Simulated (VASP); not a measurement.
# Sr2AlO (P1) in VASP: relaxation of cell and atoms with PBE

Aim: the relaxation of cell and atoms of Sr2AlO with PBE.

Everything below comes from runs of VASP 6.6.1. Logs are shortened: lines on timing, memory, paths and dates and some standing lists are left out, and cuts for length are marked.

## Step 1: The cell of the first run

The typed cell holds 8 atoms: a = 3.734 Å, b = 6.341 Å, c = 8.218 Å, α = 89.23°, β = 90.52°, γ = 90.89°.

## Step 2: Relaxation of cell and atoms, PBE

File INCAR:

```
PREC     = Accurate       # precision mode
ENCUT    = 600            # plane-wave cutoff, eV
EDIFF    = 1E-7           # SCF threshold, eV
ISMEAR   = 0              # smearing method
SIGMA    = 0.2            # smearing width, eV
LREAL    = F              # projectors in reciprocal space
LASPH    = T              # aspherical terms in the spheres
NELM     = 120            # most SCF steps
ALGO     = Normal         # electronic algorithm
ISIF     = 3              # what is computed and relaxed
LWAVE    = F              # write WAVECAR
LCHARG   = F              # write CHGCAR
GGA      = PE             # functional
IBRION   = 2              # ionic algorithm
NSW      = 80             # ionic steps
EDIFFG   = -0.025         # ionic threshold
GGA_COMPAT= F            
NELMIN   = 4
```

File KPOINTS:

```
Automatic mesh
0
Gamma
  6 4 4
```

File POSCAR:

```
Sr2AlO
1.0
    0.0294075580     -3.7335073693      0.0170221693
   -6.3410459572      0.0484423081     -0.0418674007
   -0.0558043824      0.0373743010     -8.2172896296
Sr Al O
4 2 2
Direct
    0.4957853280      0.7430503344      0.1164285337
    0.5169531948      0.2467435561      0.8517777036
    1.0099719074      0.2340925034      0.2333933808
    0.9726015460      0.7679167841      0.7562047761
    0.5294128524      1.0141849078      0.5151277160
    0.4678851802      0.5155466796      0.5029500803
    0.9827762624      1.0013169066      1.0106827962
    1.0246137289      0.4771483280      1.0134350133
```

Potentials or basis: VASP PAW PBE potentials, release 64 (Sr_sv, Al, O).

Run with:

```bash
$ cat potpaw_PBE.64/Sr_sv/POTCAR potpaw_PBE.64/Al/POTCAR potpaw_PBE.64/O/POTCAR > POTCAR
$ mpirun -np 1 vasp_std > vasp.out
```

OUTCAR:

```text
PREC = Accurate
   ENCUT = 600
   EDIFF = 1E-7
   ISMEAR = 0
   LREAL = F
   LASPH = T
   NELM = 120
   ISIF = 3
   GGA = PE
   IBRION = 2
   NSW = 80
   EDIFFG = -0.025
   NELMIN = 4

 ion  position               nearest neighbor table
   1  0.496  0.743  0.116-   8 2.56   7 2.58   7 2.67   8 2.76   4 3.47   6 3.47   4 3.53   5 3.72
                             3 3.76   3 3.77   3 3.79   2 3.84   2 3.85   3 3.89
   2  0.517  0.247  0.852-   7 2.67   8 2.72   8 2.73   7 2.83   5 3.15   6 3.32   4 3.60   3 3.62
                             3 3.68   4 3.72   4 3.77   1 3.84   1 3.85   4 3.97
   3  0.010  0.234  0.233-   8 2.36   7 2.37   5 3.23   6 3.31   5 3.31   6 3.53   2 3.62   2 3.68
                             1 3.76   1 3.77   1 3.79   1 3.89   4 4.94
   4  0.973  0.768  0.756-   7 2.58   8 2.79   5 3.01   6 3.22   6 3.25   5 3.25   1 3.47   1 3.53
                             2 3.60   2 3.72   2 3.77   2 3.97   3 4.94
   5  0.529  0.014  0.515-   4 3.01   2 3.15   6 3.17   6 3.19   3 3.23   4 3.25   3 3.31   1 3.72

   6  0.468  0.516  0.503-   5 3.17   5 3.19   4 3.22   4 3.25   3 3.31   2 3.32   1 3.47   3 3.53

   7  0.983  0.001  0.011-   3 2.37   1 2.58   4 2.58   1 2.67   2 2.67   2 2.83
   8  0.025  0.477  0.013-   3 2.36   1 2.56   2 2.72   2 2.73   1 2.76   4 2.79

  LATTYP: Found a triclinic cell.
 ALAT       =     6.3413692029
 B/A-ratio  =     0.5887785221
 C/A-ratio  =     1.2958658994
 COS(alpha) =     0.0091603545
 COS(beta)  =     0.0134273085
 COS(gamma) =     0.0155448065

  Lattice vectors:

 A1 = (  -6.3410459572,   0.0484423081,  -0.0418674007)
 A2 = (  -0.0294075580,   3.7335073693,  -0.0170221693)
 A3 = (  -0.0558043824,   0.0373743010,  -8.2172896296)

Analysis of symmetry for initial positions (statically):
=====================================================================
 Subroutine PRICEL returns:
 Original cell was already a primitive cell.

 Routine SETGRP: Setting up the symmetry group for a
 triclinic supercell.

 Subroutine GETGRP returns: Found  1 space group operations
 (whereof  1 operations were pure point group operations)
 out of a pool of  2 trial point group operations.

The static configuration has the point symmetry C_1 .

Analysis of symmetry for dynamics (positions and initial velocities):
=====================================================================
 Subroutine PRICEL returns:
 Original cell was already a primitive cell.

 Routine SETGRP: Setting up the symmetry group for a
 triclinic supercell.

 Subroutine GETGRP returns: Found  1 space group operations
 (whereof  1 operations were pure point group operations)
 out of a pool of  2 trial point group operations.

The dynamic configuration has the point symmetry C_1 .

 Subroutine INISYM returns: Found  1 space group operations
 (whereof  1 operations are pure point group operations),
 and found     1 'primitive' translations

----------------------------------------------------------------------------------------

                                     Primitive cell

  volume of cell :     194.5146

  direct lattice vectors                    reciprocal lattice vectors
     0.029407558 -3.733507369  0.017022169    -0.002038406 -0.267866204 -0.001204480
    -6.341045957  0.048442308 -0.041867401    -0.157719177 -0.001237442  0.001065457
    -0.055804382  0.037374301 -8.217289630     0.000799363 -0.000548582 -0.121702551

  length of vectors
     3.733661987  6.341369203  8.217564105     0.267876668  0.157727630  0.121706413

  position of ions in fractional coordinates (direct lattice)
     0.495785328  0.743050334  0.116428534
     0.516953195  0.246743556  0.851777704
     0.009971907  0.234092503  0.233393381
     0.972601546  0.767916784  0.756204776
     0.529412852  0.014184908  0.515127716
     0.467885180  0.515546680  0.502950080
     0.982776262  0.001316907  0.010682796
     0.024613729  0.477148328  0.013435013

  ion indices of the primitive-cell ions
   primitive index   ion index
                 1           1
                 2           2
                 3           3
                 4           4
                 5           5
                 6           6
                 7           7
                 8           8

----------------------------------------------------------------------------------------

 KPOINTS: Automatic mesh

Automatic generation of k-mesh.
 Grid dimensions read from file:
 generate k-points for:    6    4    4

 Generating k-lattice:

  Cartesian coordinates                     Fractional coordinates (reciprocal lattice)
    -0.000339734 -0.044644367 -0.000200747     0.166666667 -0.000000000  0.000000000
    -0.039429794 -0.000309361  0.000266364    -0.000000000  0.250000000  0.000000000
     0.000199841 -0.000137145 -0.030425638     0.000000000  0.000000000  0.250000000

  Length of vectors
     0.044646111  0.039431908  0.030426603

  Shift w.r.t. Gamma in fractional coordinates (k-lattice)
     0.000000000  0.000000000  0.000000000

 Subroutine IBZKPT returns following result:
 ===========================================

 Found     52 irreducible k-points:

 Following reciprocal coordinates:
            Coordinates               Weight
  0.000000  0.000000  0.000000      1.000000
  0.166667  0.000000 -0.000000      2.000000
  0.333333  0.000000 -0.000000      2.000000
  0.500000  0.000000 -0.000000      1.000000
  0.000000  0.250000  0.000000      2.000000
  0.166667  0.250000 -0.000000      2.000000
[... 16 lines left out ...]
  0.333333  0.250000  0.250000      2.000000
  0.500000  0.250000  0.250000      2.000000
 [... further k-points ...]
   k-points           NKPTS =     52   k-points in BZ     NKDIM =     52   number of bands    NBANDS=     34
   number of dos      NEDOS =    301   number of ions     NIONS =      8
   total plane-waves  NPLWV = 113400
   dimension x,y,z NGX =    30 NGY =   54 NGZ =   70
   dimension x,y,z NGXF=    60 NGYF=  108 NGZF=  140
   ions per type =               4   2   2
   NGX,Y,Z   is equivalent  to a cutoff of  13.36, 14.16, 14.16 a.u.
   NGXF,Y,Z  is equivalent  to a cutoff of  26.72, 28.31, 28.32 a.u.
 SYSTEM =  unknown system
   PREC   = accura    normal or accurate (medium, high low for compatibility)
   ISTART =      0    job   : 0-new  1-cont  2-samecut
   ICHARG =      2    charge: 1-file 2-atom 10-const
   ISPIN  =      1    spin polarized calculation?
   LNONCOLLINEAR =      F non collinear calculations
   LSORBIT =      F    spin-orbit coupling
   LASPH  =      T    aspherical Exc in radial PAW
   ENCUT  =  600.0 eV  44.10 Ry    6.64 a.u.   7.46 12.67 16.41*2*pi/ulx,y,z
   NELM   =    120;   NELMIN=  4; NELMDL= -5     # of ELM steps
   EDIFF  = 0.1E-06   stopping-criterion for ELM
   LREAL  =      F    real-space projection
   EDIFFG = -.3E-01   stopping-criterion for IOM
   NSW    =     80    number of steps for IOM
   IBRION =      2    ionic relax: 0-MD 1-quasi-New 2-CG
   NFREE  =      1    steps in history (QN), initial steepest desc. (CG)
   ISIF   =      3    stress and relaxation
   ISYM   =      2    0-nonsym 1-usesym 2-fastsym
   POTIM  = 0.5000    time-step for ionic-motion
   TEBEG  =    0.0;   TEEND  =   0.0 temperature during run
   PSTRESS=    0.0 pullay stress
   NELECT =      58.0000    total number of electrons
   NUPDOWN=      -1.0000    fix difference up-down
   EMIN   =  10.00;   EMAX   =-10.00  energy-range for DOS
   EFERMI =   0.00;   METHOD = LEGACY
   ISMEAR =     0;   SIGMA  =   0.20  broadening in eV -4-tet -1-fermi 0-gaus
   EFERMI_NEDOS =   21; number of points for ismear=-14 and -15
   IALGO  =     38    algorithm
   IMIX   =      4    mixing-type and parameters
     AMIX     =   0.40;   BMIX     =  1.00
     AMIX_MAG =   1.60;   BMIX_MAG =  1.00
  volume/ion in A,a.u.               =      24.31       164.08
  Fermi-wavevector in a.u.,A,eV,Ry     =   1.093705  2.066802 16.275156  1.196190
  Thomas-Fermi vector in A             =   2.229995
   LORBIT       =      0    0 simple, 1 ext, 2 COOP (PROOUT), +10 PAW based schemes
   GGA     = PE    functional components
   LHFCALC =     F    Hartree Fock is set to
   AEXX    =    0.0000 exact exchange contribution
   IVDW    =     0    specifies the selected vdW correction
   LEPSILON=     F    determine dielectric tensor
   LRPA    =     F    only Hartree local field effects (RPA)
 conjugate gradient relaxation of ions
 non-spin polarized calculation
 Gauss-broadening in eV      SIGMA  =   0.20
  energy-cutoff  :      600.00
  volume of cell :      194.51
 maximum number of plane-waves:      6526
 NGX is ok and might be reduce to    30
   NGX = 15   NGY = 25   NGZ = 33

--------------------------------------- Ionic step        1  -------------------------------------------

 number of electron      57.9999999 magnetization

 Free energy of the ion-electron system (eV)
  ---------------------------------------------------
  ext. energy  EPLUGINS =         0.00000000
  ---------------------------------------------------
  free energy    TOTEN  =       -33.27802514 eV

  energy without entropy =      -33.21120527  energy(sigma->0) =      -33.24461520

 E-fermi :   3.5454     XC(G=0):  -9.0687

 val. band max:        3.5339898924   @ k =   0.5000   0.0000  -0.0000
 cond. band min:       3.5565003047   @ k =   0.5000   0.5000   0.0000
 fundamental gap:      0.0225104123
 Fermi energy:         3.5454036245

 k-point     1 :       0.0000    0.0000    0.0000
  band No.  band energies     occupation
      1     -32.0351      2.00000
      2     -32.0052      2.00000
      3     -31.6623      2.00000
      4     -31.2517      2.00000
      5     -15.3607      2.00000
      6     -15.1301      2.00000
[... 998 lines left out ...]
  FREE ENERGIE OF THE ION-ELECTRON SYSTEM (eV)
  ---------------------------------------------------
  free  energy   TOTEN  =       -33.5977464913 eV

  energy  without entropy=      -33.5244859898  energy(sigma->0) =      -33.56111624

[... ionic steps 4 to 17 ...]

--------------------------------------- Ionic step       18  -------------------------------------------

 number of electron      58.0000005 magnetization

------------------------ aborting loop because EDIFF is reached ----------------------------------------

  FORCE on cell =-STRESS in cart. coord.  units (eV):
  Direction    XX          YY          ZZ          XY          YZ          ZX
  --------------------------------------------------------------------------------------
  -------------------------------------------------------------------------------------
  Total        0.0090736     -0.0129554      0.0092034     -0.0060763      0.0028049     -0.0028160
  in kB        0.0725231     -0.1035497      0.0735606     -0.0485662      0.0224193     -0.0225079
  external PRESSURE =       0.0141780 kB  Pullay stress =       0.0000000 kB
[... 69 lines left out ...]
  energy  without entropy=      -33.7025308509  energy(sigma->0) =      -33.73889797

--------------------------------------- Ionic step       20  -------------------------------------------

 number of electron      58.0000005 magnetization

 Free energy of the ion-electron system (eV)
  ---------------------------------------------------
  ext. energy  EPLUGINS =         0.00000000
  ---------------------------------------------------
  free energy    TOTEN  =       -33.77542668 eV

  energy without entropy =      -33.70265170  energy(sigma->0) =      -33.73903919

 E-fermi :   3.4190     XC(G=0):  -8.9592

 val. band max:        3.4104657980   @ k =   0.5000  -0.2500   0.2500
 cond. band min:       3.4343657470   @ k =  -0.3333   0.2500   0.0000
 fundamental gap:      0.0238999490
 Fermi energy:         3.4189740101

 k-point     1 :       0.0000    0.0000    0.0000
  band No.  band energies     occupation
      1     -32.2793      2.00000
      2     -32.2451      2.00000
      3     -31.7339      2.00000
      4     -31.7310      2.00000
      5     -15.4927      2.00000
      6     -15.3617      2.00000
[... 914 lines left out ...]
  FREE ENERGIE OF THE ION-ELECTRON SYSTEM (eV)
  ---------------------------------------------------
  free  energy   TOTEN  =       -33.7754266758 eV

  energy  without entropy=      -33.7026517047  energy(sigma->0) =      -33.73903919

 reached required accuracy - stopping structural energy minimisation
```

Run time: 1.8 h. Hardware: 1 thread of Intel Xeon Platinum 8259CL at 2.50GHz (Skylake/Cascade Lake), shared host; peak memory 0.6 GiB.

Results:

```
Free energy                           : -33.7754 eV
Relaxed volume                        : 25.05 Å³/atom
Relaxed cell                          : a = 3.780 Å, b = 6.340 Å, c = 8.361 Å, α = 89.99°, β = 89.99°, γ = 90.01°
Space group after relaxing (to 0.1 Å) : Pmma (No. 51)
Energy gained by relaxing             : 62.2 meV/atom
Ionic steps                           : 20
Pressure after relaxing               : 0.0 GPa
Largest force after relaxing          : 0.009 eV/Å
Band gap on the k mesh                : zero (bands 29 and 30 overlap by 1.45 eV)
```

Forces on the atoms (eV/Å):
```
Sr   0.000 -0.006  0.006
Sr  -0.002 -0.003 -0.003
Sr   0.006  0.002  0.005
Sr  -0.001 -0.001 -0.002
Al   0.002  0.003 -0.003
Al   0.001  0.001  0.004
O   -0.001 -0.001 -0.003
O   -0.006  0.005 -0.004
```

The path:
```tsv
step	energy change (eV)	largest force (eV/Å)	pressure (GPa)	volume (Å³)
1	0.0000	1.3112	2.00	194.51
2	-0.2797	0.8454	-0.47	203.18
3	-0.3197	0.6549	-1.55	208.13
4	-0.4234	0.3305	-0.43	202.66
5	-0.4419	0.2540	0.38	199.31
6	-0.4617	0.2018	0.16	200.21
7	-0.4758	0.1490	-0.18	201.81
8	-0.4845	0.1095	0.03	200.70
9	-0.4878	0.1174	0.30	199.43
10	-0.4922	0.0631	-0.08	200.87
11	-0.4922	0.0635	-0.10	200.92
12	-0.4941	0.0531	-0.01	200.51
13	-0.4947	0.0502	0.07	200.14
14	-0.4958	0.0401	-0.01	200.52
15	-0.4961	0.0343	-0.08	200.87
16	-0.4967	0.0321	0.07	200.23
17	-0.4967	0.0325	0.07	200.22
18	-0.4972	0.0252	0.00	200.45
19	-0.4972	0.0270	-0.02	200.52
20	-0.4974	0.0087	0.01	200.40
```

Final structure:
```
Sr Al O
1.0
     0.00076   -3.78034   -0.00006
    -6.34033   -0.00046   -0.00061
    -0.00108   -0.00130   -8.36093
Sr Al O
4 2 2
Direct
  0.49911 0.75012 0.12345
  0.49971 0.24987 0.87674
  0.00014 0.25029 0.23576
  0.99996 0.74991 0.76368
  0.50033 0.00159 0.50017
  0.50034 0.49867 0.50037
  0.99929 0.99973 0.99999
  0.00112 0.49982 0.99984
```

Levels at points of the mesh, in eV from the Fermi level:
```tsv
k point	band 25	band 26	band 27	band 28	band 29	band 30	band 31	band 32	band 33	band 34
(0.00, 0.00, 0.00)	-3.22	-2.52	-1.83	-1.57	-0.53	0.36	1.13	1.39	2.65	2.81
(0.50, 0.00, 0.00)	-2.80	-2.06	-1.95	-0.89	-0.31	-0.08	0.22	0.95	1.18	1.91
(0.00, 0.50, 0.00)	-3.38	-3.38	-1.14	-1.13	0.65	0.66	1.26	1.31	2.53	2.53
(0.50, 0.50, 0.00)	-3.45	-3.44	-1.13	-1.10	-0.16	-0.14	1.37	1.38	2.03	2.07
(0.00, 0.00, 0.50)	-3.11	-2.51	-2.47	-1.85	-0.04	0.36	1.17	2.03	2.63	2.72
(0.50, 0.00, 0.50)	-2.82	-2.12	-1.63	-0.90	-0.28	0.22	0.32	0.62	0.94	2.69
(0.00, 0.50, 0.50)	-3.38	-3.38	-1.38	-1.36	1.05	1.07	1.55	1.57	2.31	2.32
(0.50, 0.50, 0.50)	-3.44	-3.44	-1.19	-1.16	-0.20	-0.17	1.01	1.02	2.03	2.03
```

The gap in the log of VASP goes by the Fermi energy; the results here count the filled bands.